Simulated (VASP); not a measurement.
# MnAlGe (P4/nmm) in VASP: a series of runs, part 2 of 2

VASP 6.6.1. Earlier steps stand in the parts before.

## 3. Single point, LDA, collinear spin, antiferromagnetic start

This run uses another cell than the first one, of 13.97 Å³/atom.

File INCAR:

```
SYSTEM = MnAlGe
ALGO = Normal
EDIFF = 1E-6
ENCUT = 500
GGA = CA
GGA_COMPAT = .FALSE.
ISIF = 2
ISMEAR = 0
ISPIN = 2
LASPH = .TRUE.
LCHARG = .FALSE.
LMAXMIX = 4
LORBIT = 11
LREAL = .FALSE.
LWAVE = .FALSE.
MAGMOM = 3.5 -3.5 0 0 0 0
NBANDS = 43
NELM = 200
PREC = Accurate
SIGMA = 0.05
```

File KPOINTS:

```
k-points
0
G
  10 10 8
  0 0 0
```

File POSCAR:

```
MnAlGe
1.0
    3.8269785667      0.0000000000      0.0000000000
    0.0000000000      3.8269785667      0.0000000000
    0.0000000000      0.0000000000      5.7240710071
Mn Al Ge
2 2 2
Direct
    0.0000000000      0.0000000000      0.0000000000
    0.5000000000      0.5000000000      0.0000000000
    0.5000000000      0.0000000000      0.7087496495
    0.0000000000      0.5000000000      0.2912503505
    0.5000000000      0.0000000000      0.2706827360
    0.0000000000      0.5000000000      0.7293172640
```

Potentials or basis: VASP PAW LDA potentials, release 64 (Mn_pv, Al, Ge_d).

The run is started by

```console
cat potpaw_LDA.64/Mn_pv/POTCAR potpaw_LDA.64/Al/POTCAR potpaw_LDA.64/Ge_d/POTCAR > POTCAR
mpirun -np 1 vasp_std > vasp.out
```

OUTCAR:

```text
SYSTEM = MnAlGe
   EDIFF = 1E-6
   ENCUT = 500
   GGA = CA
   ISIF = 2
   ISMEAR = 0
   ISPIN = 2
   LASPH = .TRUE.
   LORBIT = 11
   LREAL = .FALSE.
   NELM = 200
   PREC = Accurate

 ion  position               nearest neighbor table
   1  0.000  0.000  0.000-   5 2.46   6 2.46   6 2.46   5 2.46   4 2.54   3 2.54   3 2.54   4 2.54
                             2 2.71   2 2.71   2 2.71   2 2.71
   2  0.500  0.500  0.000-   5 2.46   6 2.46   5 2.46   6 2.46   3 2.54   3 2.54   4 2.54   4 2.54
                             1 2.71   1 2.71   1 2.71   1 2.71
   3  0.500  0.000  0.709-   5 2.51   2 2.54   1 2.54   2 2.54   1 2.54   6 2.71   6 2.71   6 2.71
                             6 2.71
   4  0.000  0.500  0.291-   6 2.51   2 2.54   1 2.54   1 2.54   2 2.54   5 2.71   5 2.71   5 2.71
                             5 2.71
   5  0.500  0.000  0.271-   1 2.46   2 2.46   2 2.46   1 2.46   3 2.51   4 2.71   4 2.71   4 2.71
                             4 2.71
   6  0.000  0.500  0.729-   1 2.46   2 2.46   1 2.46   2 2.46   4 2.51   3 2.71   3 2.71   3 2.71
                             3 2.71

  LATTYP: Found a simple tetragonal cell.
 ALAT       =     3.8269785667
 C/A-ratio  =     1.4957154599

  Lattice vectors:

 A1 = (   3.8269785667,   0.0000000000,   0.0000000000)
 A2 = (   0.0000000000,   3.8269785667,   0.0000000000)
 A3 = (   0.0000000000,   0.0000000000,   5.7240710071)

Analysis of symmetry for initial positions (statically):
=====================================================================
 Subroutine PRICEL returns:
 Original cell was already a primitive cell.

 Routine SETGRP: Setting up the symmetry group for a
 simple tetragonal supercell.

 Subroutine GETGRP returns: Found 16 space group operations
 (whereof  8 operations were pure point group operations)
 out of a pool of 16 trial point group operations.

The static configuration has the point symmetry D_2d.
 The point group associated with its full space group is D_4h.

Analysis of symmetry for dynamics (positions and initial velocities):
=====================================================================
 Subroutine PRICEL returns:
 Original cell was already a primitive cell.

 Routine SETGRP: Setting up the symmetry group for a
 simple tetragonal supercell.

 Subroutine GETGRP returns: Found 16 space group operations
 (whereof  8 operations were pure point group operations)
 out of a pool of 16 trial point group operations.

The dynamic configuration has the point symmetry D_2d.
 The point group associated with its full space group is D_4h.

Analysis of structural, dynamic, and magnetic symmetry:
=====================================================================
 Subroutine PRICEL returns:
 Original cell was already a primitive cell.

 Routine SETGRP: Setting up the symmetry group for a
 simple tetragonal supercell.

 Subroutine GETGRP returns: Found 16 space group operations
 (whereof  8 operations were pure point group operations)
 out of a pool of 16 trial point group operations.

The overall configuration has the point symmetry D_2d.
 The point group associated with its full space group is D_4h.

 Subroutine INISYM returns: Found 16 space group operations
 (whereof  8 operations are pure point group operations),
 and found     1 'primitive' translations

----------------------------------------------------------------------------------------

                                     Primitive cell

  volume of cell :      83.8334

  direct lattice vectors                    reciprocal lattice vectors
     3.826978567  0.000000000  0.000000000     0.261302744  0.000000000  0.000000000
[... 108 lines left out ...]
   EFERMI =   0.00;   METHOD = LEGACY
   ISMEAR =     0;   SIGMA  =   0.05  broadening in eV -4-tet -1-fermi 0-gaus
   EFERMI_NEDOS =   21; number of points for ismear=-14 and -15
   IALGO  =     38    algorithm
   IMIX   =      4    mixing-type and parameters
     AMIX     =   0.40;   BMIX     =  1.00
     AMIX_MAG =   1.60;   BMIX_MAG =  1.00
  volume/ion in A,a.u.               =      13.97        94.29
  Fermi-wavevector in a.u.,A,eV,Ry     =   1.464377  2.767271 29.176332  2.144400
  Thomas-Fermi vector in A             =   2.580360
   LORBIT       =     11    0 simple, 1 ext, 2 COOP (PROOUT), +10 PAW based schemes
   GGA     = CA    functional components
   LHFCALC =     F    Hartree Fock is set to
   AEXX    =    0.0000 exact exchange contribution
   IVDW    =     0    specifies the selected vdW correction
   LEPSILON=     F    determine dielectric tensor
   LRPA    =     F    only Hartree local field effects (RPA)
 spin polarized calculation
 Gauss-broadening in eV      SIGMA  =   0.05
  energy-cutoff  :      500.00
  volume of cell :       83.83
 maximum number of plane-waves:      2148
 NGX is ok and might be reduce to    28

 number of electron      60.0000006 magnetization       0.0000000

 number of electron      60.0000006 magnetization      -0.0000000

 Free energy of the ion-electron system (eV)
  ---------------------------------------------------
  ext. energy  EPLUGINS =         0.00000000
  ---------------------------------------------------
  free energy    TOTEN  =       -40.00188766 eV

  energy without entropy =      -39.98820997  energy(sigma->0) =      -39.99504881

 E-fermi :   8.7451     XC(G=0): -12.1873

 val. band max:        8.7445088412   @ k =   0.5000   0.3000   0.3750
 cond. band min:       8.7481793578   @ k =   0.3000   0.2000   0.1250
 fundamental gap:      0.0036705166
 Fermi energy:         8.7451182333

 spin component 1

 k-point     1 :       0.0000    0.0000    0.0000
  band No.  band energies     occupation
      1     -38.5263      1.00000
      2     -38.5263      1.00000
      3     -38.4784      1.00000
      4     -38.4363      1.00000
      5     -38.3602      1.00000
      6     -38.3602      1.00000
[... 1069 lines left out ...]
     41      14.9303      0.00000
     42      15.9629      0.00000

 [... further k-points ...]

 spin component 2

 k-point     1 :       0.0000    0.0000    0.0000
  band No.  band energies     occupation
      1     -38.5263      1.00000
      2     -38.5263      1.00000
      3     -38.4784      1.00000
      4     -38.4363      1.00000
      5     -38.3602      1.00000
      6     -38.3602      1.00000
[... 1069 lines left out ...]
     41      14.9303      0.00000
     42      15.9629      0.00000

 [... further k-points ...]

 [bands above 42 left out]

------------------------ aborting loop because EDIFF is reached ----------------------------------------

  FORCE on cell =-STRESS in cart. coord.  units (eV):
  Direction    XX          YY          ZZ          XY          YZ          ZX
  --------------------------------------------------------------------------------------
  -------------------------------------------------------------------------------------
  Total       -0.3131664     -0.3131664     -3.1643061      0.0000000      0.0000000     -0.0000000
  in kB       -5.9850616     -5.9850616    -60.4744596      0.0000000      0.0000000     -0.0000000
  external PRESSURE =     -24.1481943 kB  Pullay stress =       0.0000000 kB

 VOLUME and BASIS-vectors are now :
 -----------------------------------------------------------------------------
  energy-cutoff  :      500.00
  volume of cell :       83.83
      direct lattice vectors                 reciprocal lattice vectors
     3.826978567  0.000000000  0.000000000     0.261302744  0.000000000  0.000000000
     0.000000000  3.826978567  0.000000000     0.000000000  0.261302744  0.000000000
     0.000000000  0.000000000  5.724071007     0.000000000  0.000000000  0.174700838

 POSITION                                       TOTAL-FORCE (eV/Angst)
 -----------------------------------------------------------------------------------
      0.00000      0.00000      0.00000         0.000000      0.000000     -0.000000
      1.91349      1.91349      0.00000         0.000000     -0.000000     -0.000000
      1.91349      0.00000      4.05693         0.000000      0.000000      0.490636
      0.00000      1.91349      1.66714         0.000000      0.000000     -0.490636
      1.91349      0.00000      1.54941        -0.000000      0.000000     -0.716713
      0.00000      1.91349      4.17466         0.000000      0.000000      0.716713
 -----------------------------------------------------------------------------------
    total drift:                                0.000000      0.000000      0.000000

  FREE ENERGIE OF THE ION-ELECTRON SYSTEM (eV)
  ---------------------------------------------------
  free  energy   TOTEN  =       -40.0018876613 eV

  energy  without entropy=      -39.9882099651  energy(sigma->0) =      -39.99504881

 total charge

# of ion       s       p       d       tot
------------------------------------------
    1        0.328   6.340   5.331  11.998
    2        0.328   6.340   5.331  11.998
    3        0.424   0.393   0.000   0.817
    4        0.424   0.393   0.000   0.817
    5        1.118   1.378  10.076  12.573
    6        1.118   1.378  10.076  12.573
--------------------------------------------------
tot          3.740  16.222  30.814  50.776

 magnetization (x)

# of ion       s       p       d       tot
------------------------------------------
    1        0.000   0.000   0.003   0.003
    2       -0.000  -0.000  -0.003  -0.003
    3        0.000   0.000   0.000   0.000
    4        0.000   0.000   0.000   0.000
    5        0.000   0.000   0.000   0.000
    6        0.000   0.000   0.000   0.000
--------------------------------------------------
tot          0.000   0.000   0.000   0.000
```

It took 22 min on 1 thread of Oxide Virtual Turin-like, shared host; peak memory 0.51 GiB.

Results:

* Free energy: -40.0019 eV
* Pressure: -2.4 GPa
* Largest force: 0.717 eV/Å
* Band gap on the k mesh: zero (filled and empty bands overlap)
* Net moment: 0.00 μB per cell
* Valence electrons inside the program's atomic spheres: Mn 12.00; Al 0.82; Ge 12.57

Forces in eV/Å, atoms in the order of the input:
```
Mn   0.000  0.000  0.000
Mn   0.000  0.000  0.000
Al   0.000  0.000  0.491
Al   0.000  0.000 -0.491
Ge   0.000  0.000 -0.717
Ge   0.000  0.000  0.717
```

Levels at points of the mesh, in eV from the Fermi level:
Spin up:
```tsv
k point	band 28	band 29	band 30	band 31	band 32	band 33
(0.00, 0.00, 0.00)	-1.05	-0.24	-0.24	0.74	1.43	1.50
(0.50, 0.00, 0.00)	-1.27	-0.43	-0.43	0.10	0.11	1.50
(0.50, 0.50, 0.00)	-1.96	-0.47	-0.47	0.10	0.10	0.89
(0.00, 0.00, 0.50)	-0.79	-0.22	-0.22	0.74	1.28	1.28
(0.50, 0.00, 0.50)	-1.52	-0.46	-0.46	1.14	1.14	2.26
(0.50, 0.50, 0.50)	-1.57	-0.48	-0.48	0.10	0.10	1.84
```
Spin down:
```csv
k point,band 28,band 29,band 30,band 31,band 32,band 33
"(0.00, 0.00, 0.00)",-1.05,-0.24,-0.24,0.74,1.43,1.50
"(0.50, 0.00, 0.00)",-1.27,-0.43,-0.43,0.10,0.11,1.50
"(0.50, 0.50, 0.00)",-1.96,-0.47,-0.47,0.10,0.10,0.89
"(0.00, 0.00, 0.50)",-0.79,-0.22,-0.22,0.74,1.28,1.28
"(0.50, 0.00, 0.50)",-1.52,-0.46,-0.46,1.14,1.14,2.26
"(0.50, 0.50, 0.50)",-1.57,-0.48,-0.48,0.10,0.10,1.84
```

Caveat: the stress differs along the axes, from -6 to -1 GPa; the moments typed at the start vanished in this run.
